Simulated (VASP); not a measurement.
# ReP (P6_3/mmc) in VASP: a series of runs

The runs below take ReP through single point, with PBE.

Program: VASP 6.6.1. These are calculated values, not measurements. Logs are shortened: lines on timing, memory, paths and dates and some standing lists are left out, and cuts for length are marked.

### 1 The cell of the first run

It takes space group P6_3/mmc (No. 194, hexagonal). The conventional cell has a = 3.782 Å, b = 3.782 Å, c = 5.091 Å, α = 90.00°, β = 90.00°, γ = 120.00°. Re (site symmetry -3m) has 6 P at 2.53 Å and 2 Re at 2.55 Å within 3.3 Å. Within 3.4 Å of P (site symmetry -6m2) lie 6 Re at 2.53 Å and 6 P at 3.35 Å.

### 2 Single point, PBE (15.77 Å³/atom)

The input, INCAR:

```
SYSTEM = ReP
PREC     = Accurate       ! precision mode
ENCUT    = 520            ! plane-wave cutoff, eV
EDIFF    = 1E-7           ! SCF threshold, eV
ISMEAR   = 0              ! smearing method
SIGMA    = 0.05           ! smearing width, eV
LREAL    = .False.        ! projectors in reciprocal space
LASPH    = .True.         ! aspherical terms in the spheres
NELM     = 60             ! most SCF steps
ALGO     = Normal         ! electronic algorithm
ISIF     = 2              ! what is computed and relaxed
LWAVE    = .False.        ! write WAVECAR
LCHARG   = .True.         ! write CHGCAR
GGA      = PE             ! functional
LELF     = .True.         ! ELF
LVHAR    = .True.       
NBANDS   = 20             ! bands
```

The input, KPOINTS:

```
Automatic mesh
0
Gamma
  10 10 8
  0 0 0
```

The input, POSCAR:

```
ReP
1.0
    3.7819949042      0.0000000000      0.0000000000
   -1.8909974521      3.2753036640      0.0000000000
    0.0000000000      0.0000000000      5.0908709067
Re P
2 2
Direct
    0.0000000000      0.0000000000      0.0000000000
    0.0000000000      0.0000000000      0.5000000000
    0.3333333333      0.6666666667      0.2500000000
    0.6666666667      0.3333333333      0.7500000000
```

Potentials or basis: VASP PAW PBE potentials, release 64 (Re, P).

The run is started by

```bash
$ cat potpaw_PBE.64/Re/POTCAR potpaw_PBE.64/P/POTCAR > POTCAR
$ mpirun -np 1 vasp_std > vasp.out
```

OUTCAR:

```text
SYSTEM = ReP
   PREC = Accurate
   ENCUT = 520
   EDIFF = 1E-7
   ISMEAR = 0
   LREAL = .False.
   LASPH = .True.
   NELM = 60
   ISIF = 2
   GGA = PE

 ion  position               nearest neighbor table
   1  0.000  0.000  0.000-   3 2.53   4 2.53   3 2.53   4 2.53   4 2.53   3 2.53   2 2.55   2 2.55

   2  0.000  0.000  0.500-   3 2.53   4 2.53   3 2.53   4 2.53   4 2.53   3 2.53   1 2.55   1 2.55

   3  0.333  0.667  0.250-   1 2.53   2 2.53   1 2.53   2 2.53   1 2.53   2 2.53
   4  0.667  0.333  0.750-   1 2.53   2 2.53   1 2.53   2 2.53   1 2.53   2 2.53

  LATTYP: Found a hexagonal cell.
 ALAT       =     3.7819949042
 C/A-ratio  =     1.3460808477

  Lattice vectors:

 A1 = (   3.7819949042,   0.0000000000,   0.0000000000)
 A2 = (  -1.8909974521,   3.2753036640,   0.0000000000)
 A3 = (   0.0000000000,   0.0000000000,   5.0908709067)

Analysis of symmetry for initial positions (statically):
=====================================================================
 Subroutine PRICEL returns:
 Original cell was already a primitive cell.

 Routine SETGRP: Setting up the symmetry group for a
 hexagonal supercell.

 Subroutine GETGRP returns: Found 24 space group operations
 (whereof 12 operations were pure point group operations)
 out of a pool of 24 trial point group operations.

The static configuration has the point symmetry D_3d.
 The point group associated with its full space group is D_6h.

Analysis of symmetry for dynamics (positions and initial velocities):
=====================================================================
 Subroutine PRICEL returns:
 Original cell was already a primitive cell.

 Routine SETGRP: Setting up the symmetry group for a
 hexagonal supercell.

 Subroutine GETGRP returns: Found 24 space group operations
 (whereof 12 operations were pure point group operations)
 out of a pool of 24 trial point group operations.

The dynamic configuration has the point symmetry D_3d.
 The point group associated with its full space group is D_6h.

 Subroutine INISYM returns: Found 24 space group operations
 (whereof 12 operations are pure point group operations),
 and found     1 'primitive' translations

----------------------------------------------------------------------------------------

                                     Primitive cell

  volume of cell :      63.0615

  direct lattice vectors                    reciprocal lattice vectors
     3.781994904  0.000000000  0.000000000     0.264410721  0.152657601  0.000000000
    -1.890997452  3.275303664  0.000000000     0.000000000  0.305315202  0.000000000
     0.000000000  0.000000000  5.090870907     0.000000000  0.000000000  0.196430045

  length of vectors
     3.781994904  3.781994904  5.090870907     0.305315202  0.305315202  0.196430045

  position of ions in fractional coordinates (direct lattice)
     0.000000000  0.000000000  0.000000000
     0.000000000  0.000000000  0.500000000
     0.333333333  0.666666667  0.250000000
     0.666666667  0.333333333  0.750000000

  ion indices of the primitive-cell ions
   primitive index   ion index
                 1           1
                 2           2
                 3           3
                 4           4

----------------------------------------------------------------------------------------

 KPOINTS: Automatic mesh

Automatic generation of k-mesh.
 Grid dimensions read from file:
 generate k-points for:   10   10    8

 Generating k-lattice:

  Cartesian coordinates                     Fractional coordinates (reciprocal lattice)
     0.026441072  0.015265760  0.000000000     0.100000000  0.000000000  0.000000000
     0.000000000  0.030531520  0.000000000     0.000000000  0.100000000  0.000000000
     0.000000000  0.000000000  0.024553756     0.000000000  0.000000000  0.125000000

  Length of vectors
     0.030531520  0.030531520  0.024553756

  Shift w.r.t. Gamma in fractional coordinates (k-lattice)
     0.000000000  0.000000000  0.000000000

 Subroutine IBZKPT returns following result:
 ===========================================

 Found     70 irreducible k-points:

 Following reciprocal coordinates:
            Coordinates               Weight
  0.000000  0.000000  0.000000      1.000000
  0.100000  0.000000  0.000000      6.000000
  0.200000  0.000000  0.000000      6.000000
  0.300000  0.000000  0.000000      6.000000
  0.400000  0.000000  0.000000      6.000000
  0.500000  0.000000  0.000000      3.000000
[... 16 lines left out ...]
  0.300000  0.100000  0.125000     24.000000
  0.400000  0.100000  0.125000     24.000000
 [... further k-points ...]
   k-points           NKPTS =     70   k-points in BZ     NKDIM =     70   number of bands    NBANDS=     20
   number of dos      NEDOS =    301   number of ions     NIONS =      4
   total plane-waves  NPLWV =  31360
   dimension x,y,z NGX =    28 NGY =   28 NGZ =   40
   dimension x,y,z NGXF=    56 NGYF=   56 NGZF=   80
   ions per type =               2   2
   NGX,Y,Z   is equivalent  to a cutoff of  12.31, 12.31, 13.06 a.u.
   NGXF,Y,Z  is equivalent  to a cutoff of  24.62, 24.62, 26.12 a.u.
 SYSTEM =  ReP
   PREC   = accura    normal or accurate (medium, high low for compatibility)
   ISTART =      0    job   : 0-new  1-cont  2-samecut
   ICHARG =      2    charge: 1-file 2-atom 10-const
   ISPIN  =      1    spin polarized calculation?
   LNONCOLLINEAR =      F non collinear calculations
   LSORBIT =      F    spin-orbit coupling
   LASPH  =      T    aspherical Exc in radial PAW
   ENCUT  =  520.0 eV  38.22 Ry    6.18 a.u.   7.03  7.03  9.47*2*pi/ulx,y,z
   NELM   =     60;   NELMIN=  2; NELMDL= -5     # of ELM steps
   EDIFF  = 0.1E-06   stopping-criterion for ELM
   LREAL  =      F    real-space projection
   EDIFFG = 0.1E-05   stopping-criterion for IOM
   NSW    =      0    number of steps for IOM
   IBRION =     -1    ionic relax: 0-MD 1-quasi-New 2-CG
   NFREE  =      0    steps in history (QN), initial steepest desc. (CG)
   ISIF   =      2    stress and relaxation
   ISYM   =      2    0-nonsym 1-usesym 2-fastsym
   POTIM  = 0.5000    time-step for ionic-motion
   TEBEG  =    0.0;   TEEND  =   0.0 temperature during run
   PSTRESS=    0.0 pullay stress
   NELECT =      24.0000    total number of electrons
   NUPDOWN=      -1.0000    fix difference up-down
   EMIN   =  10.00;   EMAX   =-10.00  energy-range for DOS
   EFERMI =   0.00;   METHOD = LEGACY
   ISMEAR =     0;   SIGMA  =   0.05  broadening in eV -4-tet -1-fermi 0-gaus
   EFERMI_NEDOS =   21; number of points for ismear=-14 and -15
   IALGO  =     38    algorithm
   IMIX   =      4    mixing-type and parameters
     AMIX     =   0.40;   BMIX     =  1.00
     AMIX_MAG =   1.60;   BMIX_MAG =  1.00
  volume/ion in A,a.u.               =      15.77       106.39
  Fermi-wavevector in a.u.,A,eV,Ry     =   1.186380  2.241933 19.150157  1.407497
  Thomas-Fermi vector in A             =   2.322554
   LORBIT       =      0    0 simple, 1 ext, 2 COOP (PROOUT), +10 PAW based schemes
   GGA     = PE    functional components
   LHFCALC =     F    Hartree Fock is set to
   AEXX    =    0.0000 exact exchange contribution
   IVDW    =     0    specifies the selected vdW correction
   LEPSILON=     F    determine dielectric tensor
   LRPA    =     F    only Hartree local field effects (RPA)
 non-spin polarized calculation
 Gauss-broadening in eV      SIGMA  =   0.05
  energy-cutoff  :      520.00
  volume of cell :       63.06
 maximum number of plane-waves:      1725
   NGX = 15   NGY = 15   NGZ = 19

 number of electron      24.0000002 magnetization

 Free energy of the ion-electron system (eV)
  ---------------------------------------------------
  ext. energy  EPLUGINS =         0.00000000
  ---------------------------------------------------
  free energy    TOTEN  =       -35.26926044 eV

  energy without entropy =      -35.26510101  energy(sigma->0) =      -35.26718073

 E-fermi :   7.9247     XC(G=0): -12.0130

 val. band max:        7.9203649355   @ k =   0.4000   0.2000   0.1250
 cond. band min:       7.9509452421   @ k =   0.4000   0.1000   0.3750
 fundamental gap:      0.0305803067
 Fermi energy:         7.9247441939

 k-point     1 :       0.0000    0.0000    0.0000
  band No.  band energies     occupation
      1      -5.8457      2.00000
      2      -1.9005      2.00000
      3       0.7864      2.00000
      4       1.9188      2.00000
      5       1.9188      2.00000
      6       2.6798      2.00000
[... 12 lines left out ...]
     19      13.9907      0.00000
     20      14.0989      0.00000

 k-point     2 :       0.1000    0.0000    0.0000
  band No.  band energies     occupation
      1      -5.7038      2.00000
      2      -2.0779      2.00000
      3       0.9575      2.00000
      4       1.9620      2.00000
      5       2.1857      2.00000
      6       2.6288      2.00000
[... 12 lines left out ...]
     19      13.7513      0.00000
     20      14.2550      0.00000

 k-point     3 :       0.2000    0.0000    0.0000
  band No.  band energies     occupation
      1      -5.2947      2.00000
      2      -2.4619      2.00000
      3       1.4498      2.00000
      4       2.0500      2.00000
      5       2.3507      2.00000
      6       2.7718      2.00000
[... 12 lines left out ...]
     19      12.7379      0.00000
     20      15.3868      0.00000

 k-point     4 :       0.3000    0.0000    0.0000
  band No.  band energies     occupation
      1      -4.6799      2.00000
      2      -2.8347      2.00000
      3       1.5355      2.00000
      4       2.0947      2.00000
      5       2.1735      2.00000
      6       2.9914      2.00000
[... 429 lines left out ...]
 k-point    23 :       0.3000    0.1000    0.1250
  band No.  band energies     occupation
      1      -4.1939      2.00000
      2      -3.0349      2.00000
      3       1.0930      2.00000
      4       2.0738      2.00000
      5       2.3844      2.00000
      6       2.9830      2.00000
[... 12 lines left out ...]
     19      14.1461      0.00000
     20      15.3899      0.00000

 k-point    24 :       0.4000    0.1000    0.1250
  band No.  band energies     occupation
      1      -3.6906      2.00000
      2      -3.1264      2.00000
      3       0.3360      2.00000
      4       2.0165      2.00000
      5       2.7276      2.00000
      6       2.9467      2.00000
[... 12 lines left out ...]
     19      14.4229      0.00000
     20      15.2971      0.00000

 [... further k-points ...]
[... 5 lines left out ...]
  --------------------------------------------------------------------------------------
  -------------------------------------------------------------------------------------
  Total       -1.4005973     -1.4005973     -1.6369181      0.0000000      0.0000000      0.0000000
  in kB      -35.5843696    -35.5843696    -41.5884692      0.0000000      0.0000000      0.0000000
  external PRESSURE =     -37.5857362 kB  Pullay stress =       0.0000000 kB

 VOLUME and BASIS-vectors are now :
 -----------------------------------------------------------------------------
  energy-cutoff  :      520.00
  volume of cell :       63.06
      direct lattice vectors                 reciprocal lattice vectors
     3.781994904  0.000000000  0.000000000     0.264410721  0.152657601  0.000000000
    -1.890997452  3.275303664  0.000000000     0.000000000  0.305315202  0.000000000
     0.000000000  0.000000000  5.090870907     0.000000000  0.000000000  0.196430045

 POSITION                                       TOTAL-FORCE (eV/Angst)
 -----------------------------------------------------------------------------------
      0.00000      0.00000      0.00000        -0.000000      0.000000      0.000000
      0.00000      0.00000      2.54544        -0.000000      0.000000      0.000000
     -0.00000      2.18354      1.27272         0.000000      0.000000     -0.000000
      1.89100      1.09177      3.81815        -0.000000      0.000000      0.000000
 -----------------------------------------------------------------------------------
    total drift:                                0.000000     -0.000000     -0.000000

  FREE ENERGIE OF THE ION-ELECTRON SYSTEM (eV)
  ---------------------------------------------------
  free  energy   TOTEN  =       -35.2692604440 eV

  energy  without entropy=      -35.2651010077  energy(sigma->0) =      -35.26718073
```

Wall time 2.3 min (1 thread of AMD EPYC 9755, shared host); peak memory 0.2 GiB.

What came out:

* Free energy: -35.2693 eV
* Pressure: -3.8 GPa
* Band gap on the k mesh: zero (bands 12 and 13 overlap by 1.07 eV)

Stress tensor (GPa, compression positive):
```
-3.56  0.00  0.00
 0.00 -3.56  0.00
 0.00  0.00 -4.16
```

Caveat: the cell stands under tension; spin-orbit coupling is left out, which moves the levels of the heavy elements.

### 3 Single point, PBE (16.07 Å³/atom)

This run uses another cell than the first one, of 16.07 Å³/atom.

The input, INCAR:

```
SYSTEM = ReP
PREC     = Accurate       ! precision mode
ENCUT    = 520            ! plane-wave cutoff, eV
EDIFF    = 1E-7           ! SCF threshold, eV
ISMEAR   = 0              ! smearing method
SIGMA    = 0.05           ! smearing width, eV
LREAL    = .FALSE.        ! projectors in reciprocal space
LASPH    = .TRUE.         ! aspherical terms in the spheres
NELM     = 60             ! most SCF steps
ALGO     = Normal         ! electronic algorithm
ISIF     = 2              ! what is computed and relaxed
LWAVE    = .FALSE.        ! write WAVECAR
LCHARG   = .FALSE.        ! write CHGCAR
GGA      = PE             ! functional
NBANDS   = 20             ! bands
```

The input, KPOINTS:

```
regular mesh
0
G
  10 10 8
  0 0 0
```

The input, POSCAR:

```
ReP
1.0
    3.8143123900      0.0000000000      0.0000000000
   -1.9071561950      3.3032914277      0.0000000000
    0.0000000000      0.0000000000      5.1031062813
Re P
2 2
Direct
    0.0000000000      0.0000000000      0.0000000000
    0.0000000000      0.0000000000      0.5000000000
    0.3333333333      0.6666666667      0.2500000000
    0.6666666667      0.3333333333      0.7500000000
```

Potentials or basis: VASP PAW PBE potentials, release 64 (Re, P).

The run is started by

```bash
$ cat potpaw_PBE.64/Re/POTCAR potpaw_PBE.64/P/POTCAR > POTCAR
$ mpirun -np 1 vasp_std > vasp.out
```

It took 1.9 min on 1 thread of AMD EPYC 9755, shared host; peak memory 0.2 GiB.

The run converged. Its results:

```
Free energy            : -35.2271 eV
Pressure               : -7.5 GPa
Band gap on the k mesh : zero (bands 12 and 13 overlap by 1.09 eV)
```

Stress tensor (GPa, compression positive):
```
-7.29  0.00  0.00
 0.00 -7.29  0.00
 0.00  0.00 -7.88
```

Levels at points of the mesh, in eV from the Fermi level:
```csv
k point,band 10,band 11,band 12,band 13,band 14,band 15
"(0.00, 0.00, 0.00)",-1.65,-0.61,-0.61,0.97,1.79,1.79
"(0.50, 0.00, 0.00)",-1.62,-1.01,-0.03,0.26,1.22,1.68
"(0.00, 0.00, 0.50)",-1.73,-1.73,-1.73,-0.59,-0.59,3.95
"(0.50, 0.00, 0.50)",-1.61,-0.50,-0.50,-0.35,-0.35,2.17
```

Caveat: the cell stands under tension; spin-orbit coupling is left out, which moves the levels of the heavy elements.

The gap in the log of VASP goes by the Fermi energy; the results here count the filled bands.